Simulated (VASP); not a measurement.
# Be3S5 (P-62m) in VASP: single point with PBE

Aim: the single point of Be3S5 with PBE.

Everything below comes from runs of VASP 6.6.1. Logs are shortened: lines on timing, memory, paths and dates and some standing lists are left out, and cuts for length are marked.

### 1 The cell of the first run

Symmetry: P-62m, No. 189, hexagonal system. The conventional cell has a = 7.213 Å, b = 7.213 Å, c = 3.016 Å, α = 90.00°, β = 90.00°, γ = 120.00°. Be (site symmetry m2m) has 4 Be at 2.20 to 3.02 Å and 4 S at 2.20 Å within 3.1 Å. S (site symmetry m2m) has 4 Be at 2.20 Å and 6 S at 2.75 to 3.13 Å within 3.2 Å. S (site symmetry -6) has 5 S at 2.75 to 3.02 Å and 6 Be at 3.47 Å within 3.6 Å.

The cell was generated, and may not be a known phase.

### 2 Single point, PBE

INCAR

```
SYSTEM = Be3S5
PREC = Accurate
ENCUT = 600
EDIFF = 1E-6
ISMEAR = 0
SIGMA = 0.2
LREAL = .FALSE.
LASPH = .TRUE.
NELM = 120
ALGO = Normal
ISIF = 2
LWAVE = .FALSE.
LCHARG = .FALSE.
GGA = PE
NBANDS = 28
GGA_COMPAT = .FALSE.
```

KPOINTS

```
Automatic mesh
0
G
  3 3 4
  0 0 0
```

POSCAR

```
Be3S5
1.0
    7.2132836593      0.0000000031      0.0000000000
   -3.6066418323      6.2468868921      0.0000000000
    0.0000000000      0.0000000000      3.0159976069
Be S
3 5
Direct
    0.8238078918      0.0000000000      0.5000000000
    0.0000000000      0.8238078918      0.5000000000
    0.1761921082      0.1761921082      0.5000000000
    0.2502829027      0.0000000000      0.0000000000
    0.0000000000      0.2502829027      0.0000000000
    0.7497170973      0.7497170973      0.0000000000
    0.3333333333      0.6666666667      0.0000000000
    0.6666666667      0.3333333333      0.0000000000
```

Potentials or basis: VASP PAW PBE potentials, release 64 (Be, S).

Command:

```console
cat potpaw_PBE.64/Be/POTCAR potpaw_PBE.64/S/POTCAR > POTCAR
mpirun -np 1 vasp_std > vasp.out
```

OUTCAR:

```text
SYSTEM = Be3S5
   PREC = Accurate
   ENCUT = 600
   EDIFF = 1E-6
   ISMEAR = 0
   LREAL = .FALSE.
   LASPH = .TRUE.
   NELM = 120
   ISIF = 2
   GGA = PE

 ion  position               nearest neighbor table
   1  0.824  0.000  0.500-   2 2.20   3 2.20   6 2.20   6 2.20   5 2.20   5 2.20
   2  0.000  0.824  0.500-   1 2.20   3 2.20   6 2.20   6 2.20   4 2.20   4 2.20
   3  0.176  0.176  0.500-   2 2.20   1 2.20   4 2.20   4 2.20   5 2.20   5 2.20
   4  0.250  0.000  0.000-   3 2.20   3 2.20   2 2.20   2 2.20   7 2.75   8 2.75
   5  0.000  0.250  0.000-   3 2.20   3 2.20   1 2.20   1 2.20   8 2.75   7 2.75
   6  0.750  0.750  0.000-   1 2.20   1 2.20   2 2.20   2 2.20   8 2.75   7 2.75
   7  0.333  0.667  0.000-   4 2.75   5 2.75   6 2.75
   8  0.667  0.333  0.000-   5 2.75   4 2.75   6 2.75

  LATTYP: Found a hexagonal cell.
 ALAT       =     7.2132836593
 C/A-ratio  =     0.4181171502

  Lattice vectors:

 A1 = (   7.2132836593,   0.0000000031,   0.0000000000)
 A2 = (  -3.6066418323,   6.2468868921,   0.0000000000)
 A3 = (   0.0000000000,   0.0000000000,   3.0159976069)

Analysis of symmetry for initial positions (statically):
=====================================================================
 Subroutine PRICEL returns:
 Original cell was already a primitive cell.

 Routine SETGRP: Setting up the symmetry group for a
 hexagonal supercell.

 Subroutine GETGRP returns: Found 12 space group operations
 (whereof 12 operations were pure point group operations)
 out of a pool of 24 trial point group operations.

The static configuration has the point symmetry D_3h.

Analysis of symmetry for dynamics (positions and initial velocities):
=====================================================================
 Subroutine PRICEL returns:
 Original cell was already a primitive cell.

 Routine SETGRP: Setting up the symmetry group for a
 hexagonal supercell.

 Subroutine GETGRP returns: Found 12 space group operations
 (whereof 12 operations were pure point group operations)
 out of a pool of 24 trial point group operations.

The dynamic configuration has the point symmetry D_3h.

 Subroutine INISYM returns: Found 12 space group operations
 (whereof 12 operations are pure point group operations),
 and found     1 'primitive' translations

----------------------------------------------------------------------------------------

                                     Primitive cell

  volume of cell :     135.9026

  direct lattice vectors                    reciprocal lattice vectors
     7.213283659  0.000000003  0.000000000     0.138633117  0.080039868  0.000000000
    -3.606641832  6.246886892  0.000000000    -0.000000000  0.160079735  0.000000000
     0.000000000  0.000000000  3.015997607     0.000000000  0.000000000  0.331565250

  length of vectors
     7.213283659  7.213283659  3.015997607     0.160079735  0.160079735  0.331565250

  position of ions in fractional coordinates (direct lattice)
     0.823807892  0.000000000  0.500000000
     0.000000000  0.823807892  0.500000000
     0.176192108  0.176192108  0.500000000
     0.250282903  0.000000000  0.000000000
     0.000000000  0.250282903  0.000000000
     0.749717097  0.749717097  0.000000000
     0.333333333  0.666666667  0.000000000
     0.666666667  0.333333333  0.000000000

  ion indices of the primitive-cell ions
   primitive index   ion index
                 1           1
                 2           2
                 3           3
                 4           4
                 5           5
                 6           6
                 7           7
                 8           8

----------------------------------------------------------------------------------------

 KPOINTS: Automatic mesh

Automatic generation of k-mesh.
 Grid dimensions read from file:
 generate k-points for:    3    3    4

 Generating k-lattice:

  Cartesian coordinates                     Fractional coordinates (reciprocal lattice)
     0.046211039  0.026679956  0.000000000     0.333333333  0.000000000  0.000000000
    -0.000000000  0.053359912  0.000000000     0.000000000  0.333333333  0.000000000
     0.000000000  0.000000000  0.082891312     0.000000000  0.000000000  0.250000000

  Length of vectors
     0.053359912  0.053359912  0.082891312

  Shift w.r.t. Gamma in fractional coordinates (k-lattice)
     0.000000000  0.000000000  0.000000000

 Subroutine IBZKPT returns following result:
 ===========================================

 Found      9 irreducible k-points:

 Following reciprocal coordinates:
            Coordinates               Weight
  0.000000  0.000000  0.000000      1.000000
  0.333333  0.000000  0.000000      6.000000
  0.333333  0.333333  0.000000      2.000000
  0.000000  0.000000  0.250000      2.000000
  0.333333  0.000000  0.250000     12.000000
  0.333333  0.333333  0.250000      4.000000
  0.000000  0.000000  0.500000      1.000000
  0.333333  0.000000  0.500000      6.000000
  0.333333  0.333333  0.500000      2.000000
   k-points           NKPTS =      9   k-points in BZ     NKDIM =      9   number of bands    NBANDS=     28
   number of dos      NEDOS =    301   number of ions     NIONS =      8
   total plane-waves  NPLWV =  86400
   dimension x,y,z NGX =    60 NGY =   60 NGZ =   24
   dimension x,y,z NGXF=   120 NGYF=  120 NGZF=   48
   ions per type =               3   5
   NGX,Y,Z   is equivalent  to a cutoff of  13.83, 13.83, 13.23 a.u.
   NGXF,Y,Z  is equivalent  to a cutoff of  27.66, 27.66, 26.46 a.u.
 SYSTEM =  Be3S5
   PREC   = accura    normal or accurate (medium, high low for compatibility)
   ISTART =      0    job   : 0-new  1-cont  2-samecut
   ICHARG =      2    charge: 1-file 2-atom 10-const
   ISPIN  =      1    spin polarized calculation?
   LNONCOLLINEAR =      F non collinear calculations
   LSORBIT =      F    spin-orbit coupling
   LASPH  =      T    aspherical Exc in radial PAW
   ENCUT  =  600.0 eV  44.10 Ry    6.64 a.u.  14.41 14.41  6.02*2*pi/ulx,y,z
   NELM   =    120;   NELMIN=  2; NELMDL= -5     # of ELM steps
   EDIFF  = 0.1E-05   stopping-criterion for ELM
   LREAL  =      F    real-space projection
   EDIFFG = 0.1E-04   stopping-criterion for IOM
   NSW    =      0    number of steps for IOM
   IBRION =     -1    ionic relax: 0-MD 1-quasi-New 2-CG
   NFREE  =      0    steps in history (QN), initial steepest desc. (CG)
   ISIF   =      2    stress and relaxation
   ISYM   =      2    0-nonsym 1-usesym 2-fastsym
   POTIM  = 0.5000    time-step for ionic-motion
   TEBEG  =    0.0;   TEEND  =   0.0 temperature during run
   PSTRESS=    0.0 pullay stress
   NELECT =      36.0000    total number of electrons
   NUPDOWN=      -1.0000    fix difference up-down
   EMIN   =  10.00;   EMAX   =-10.00  energy-range for DOS
   EFERMI =   0.00;   METHOD = LEGACY
   ISMEAR =     0;   SIGMA  =   0.20  broadening in eV -4-tet -1-fermi 0-gaus
   EFERMI_NEDOS =   21; number of points for ismear=-14 and -15
   IALGO  =     38    algorithm
   IMIX   =      4    mixing-type and parameters
     AMIX     =   0.40;   BMIX     =  1.00
     AMIX_MAG =   1.60;   BMIX_MAG =  1.00
  volume/ion in A,a.u.               =      16.99       114.64
  Fermi-wavevector in a.u.,A,eV,Ry     =   1.051396  1.986851 15.040345  1.105434
  Thomas-Fermi vector in A             =   2.186438
   LORBIT       =      0    0 simple, 1 ext, 2 COOP (PROOUT), +10 PAW based schemes
   GGA     = PE    functional components
   LHFCALC =     F    Hartree Fock is set to
   AEXX    =    0.0000 exact exchange contribution
   IVDW    =     0    specifies the selected vdW correction
   LEPSILON=     F    determine dielectric tensor
   LRPA    =     F    only Hartree local field effects (RPA)
 non-spin polarized calculation
 Gauss-broadening in eV      SIGMA  =   0.20
  energy-cutoff  :      600.00
  volume of cell :      135.90
 maximum number of plane-waves:      4554
 NGX is ok and might be reduce to    60

 number of electron      35.9999999 magnetization

 Free energy of the ion-electron system (eV)
  ---------------------------------------------------
  ext. energy  EPLUGINS =         0.00000000
  ---------------------------------------------------
  free energy    TOTEN  =       -28.67646905 eV

  energy without entropy =      -28.56916679  energy(sigma->0) =      -28.62281792

 E-fermi :   4.4849     XC(G=0):  -9.4243

 val. band max:        4.4533312561   @ k =   0.3333   0.0000   0.0000
 cond. band min:       4.4899532451   @ k =   0.3333   0.0000   0.2500
 fundamental gap:      0.0366219890
 Fermi energy:         4.4849064363

 k-point     1 :       0.0000    0.0000    0.0000
  band No.  band energies     occupation
      1     -10.8846      2.00000
      2      -9.4613      2.00000
      3      -9.4613      2.00000
      4      -7.9135      2.00000
      5      -7.7632      2.00000
      6      -1.9540      2.00000
[... 20 lines left out ...]
     27      10.6641      0.00000
     28      11.3460      0.00000

 k-point     2 :       0.3333    0.0000    0.0000
  band No.  band energies     occupation
      1     -10.7457      2.00000
      2      -9.7405      2.00000
      3      -9.5489      2.00000
      4      -7.8372      2.00000
      5      -7.5388      2.00000
      6      -2.0540      2.00000
[... 20 lines left out ...]
     27      11.4465      0.00000
     28      11.5686      0.00000

 k-point     3 :       0.3333    0.3333    0.0000
  band No.  band energies     occupation
      1     -10.6538      2.00000
      2      -9.7512      2.00000
      3      -9.7512      2.00000
      4      -7.6075      2.00000
      5      -7.6075      2.00000
      6      -2.3573      2.00000
[... 20 lines left out ...]
     27      11.5527      0.00000
     28      11.5532      0.00000

 k-point     4 :       0.0000    0.0000    0.2500
  band No.  band energies     occupation
      1     -10.2777      2.00000
      2      -8.8165      2.00000
      3      -8.8165      2.00000
      4      -7.4013      2.00000
      5      -7.2281      2.00000
      6      -1.4558      2.00000
[... 20 lines left out ...]
     27      11.4152      0.00000
     28      11.5557      0.00000

 k-point     5 :       0.3333    0.0000    0.2500
  band No.  band energies     occupation
      1     -10.1358      2.00000
      2      -9.1133      2.00000
      3      -8.9100      2.00000
      4      -7.3155      2.00000
      5      -6.9942      2.00000
      6      -1.7251      2.00000
[... 20 lines left out ...]
     27      10.9944      0.00000
     28      11.7031      0.00000

 k-point     6 :       0.3333    0.3333    0.2500
  band No.  band energies     occupation
      1     -10.0413      2.00000
      2      -9.1249      2.00000
      3      -9.1249      2.00000
      4      -7.0697      2.00000
      5      -7.0697      2.00000
      6      -1.9266      2.00000
[... 20 lines left out ...]
     27      10.7739      0.00000
     28      11.8439      0.00000

 k-point     7 :       0.0000    0.0000    0.5000
  band No.  band energies     occupation
      1      -9.4178      2.00000
      2      -7.8861      2.00000
      3      -7.8861      2.00000
      4      -6.7454      2.00000
      5      -6.5139      2.00000
      6      -3.6630      2.00000
[... 20 lines left out ...]
     27       9.8213      0.00000
     28      10.6411      0.00000

 k-point     8 :       0.3333    0.0000    0.5000
  band No.  band energies     occupation
      1      -9.2659      2.00000
      2      -8.2285      2.00000
      3      -7.9970      2.00000
      4      -6.6333      2.00000
      5      -6.2566      2.00000
      6      -3.6082      2.00000
[... 20 lines left out ...]
     27      10.1122      0.00000
     28      10.4557      0.00000

 k-point     9 :       0.3333    0.3333    0.5000
  band No.  band energies     occupation
      1      -9.1619      2.00000
      2      -8.2443      2.00000
      3      -8.2443      2.00000
      4      -6.3479      2.00000
      5      -6.3479      2.00000
      6      -3.5784      2.00000
[... 20 lines left out ...]
     27       9.5477      0.00000
     28      10.5449      0.00000

------------------------ aborting loop because EDIFF is reached ----------------------------------------

  FORCE on cell =-STRESS in cart. coord.  units (eV):
  Direction    XX          YY          ZZ          XY          YZ          ZX
  --------------------------------------------------------------------------------------
  -------------------------------------------------------------------------------------
  Total        0.0547399      0.0547399      0.3283290      0.0000000      0.0000000      0.0000000
  in kB        0.6453376      0.6453376      3.8707240      0.0000000      0.0000000      0.0000000
  external PRESSURE =       1.7204664 kB  Pullay stress =       0.0000000 kB

 VOLUME and BASIS-vectors are now :
 -----------------------------------------------------------------------------
  energy-cutoff  :      600.00
  volume of cell :      135.90
      direct lattice vectors                 reciprocal lattice vectors
     7.213283659  0.000000003  0.000000000     0.138633117  0.080039868  0.000000000
    -3.606641832  6.246886892  0.000000000    -0.000000000  0.160079735  0.000000000
     0.000000000  0.000000000  3.015997607     0.000000000  0.000000000  0.331565250

 POSITION                                       TOTAL-FORCE (eV/Angst)
 -----------------------------------------------------------------------------------
      5.94236      0.00000      1.50800        -0.001745     -0.000000      0.000000
     -2.97118      5.14623      1.50800         0.000872     -0.001511      0.000000
      0.63546      1.10065      1.50800         0.000872      0.001511      0.000000
      1.80536      0.00000      0.00000         0.015667      0.000000     -0.000000
     -0.90268      1.56349      0.00000        -0.007834      0.013568     -0.000000
      2.70396      4.68340      0.00000        -0.007834     -0.013568      0.000000
     -0.00000      4.16459      0.00000         0.000000     -0.000000      0.000000
      3.60664      2.08230      0.00000         0.000000     -0.000000      0.000000
 -----------------------------------------------------------------------------------
    total drift:                               -0.000000     -0.000000      0.000000

  FREE ENERGIE OF THE ION-ELECTRON SYSTEM (eV)
  ---------------------------------------------------
  free  energy   TOTEN  =       -28.6764690501 eV

  energy  without entropy=      -28.5691667909  energy(sigma->0) =      -28.62281792
```

It took 46 s on 1 thread of Intel Xeon 8481C, shared host; peak memory 0.29 GiB.

Results:

```yaml
Free_energy: -28.6765 eV
Pressure: 0.2 GPa
Largest_force: 0.016 eV/Å
Band_gap_on_the_k_mesh: zero (bands 18 and 19 overlap by 0.23 eV)
```

Forces in eV/Å, atoms in the order of the input:
```
Be  -0.002  0.000  0.000
Be   0.001 -0.002  0.000
Be   0.001  0.002  0.000
S    0.016  0.000  0.000
S   -0.008  0.014  0.000
S   -0.008 -0.014  0.000
S    0.000  0.000  0.000
S    0.000  0.000  0.000
```

Levels at points of the mesh, in eV from the Fermi level:
| k point | band 14 | band 15 | band 16 | band 17 | band 18 | band 19 | band 20 | band 21 | band 22 | band 23 |
| --- | --- | --- | --- | --- | --- | --- | --- | --- | --- | --- |
| (0.00, 0.00, 0.00) | -1.18 | -0.68 | -0.68 | -0.07 | -0.07 | 0.83 | 1.34 | 1.35 | 3.21 | 3.39 |
| (0.00, 0.00, 0.50) | -2.47 | -2.47 | -1.19 | -0.31 | -0.31 | 0.29 | 0.89 | 0.89 | 0.92 | 0.92 |

Caveat: the k points lie up to 0.52 Å⁻¹ apart; semilocal functionals underestimate gaps, and a narrow one can read as zero.

The gap in the log of VASP goes by the Fermi energy; the results here count the filled bands.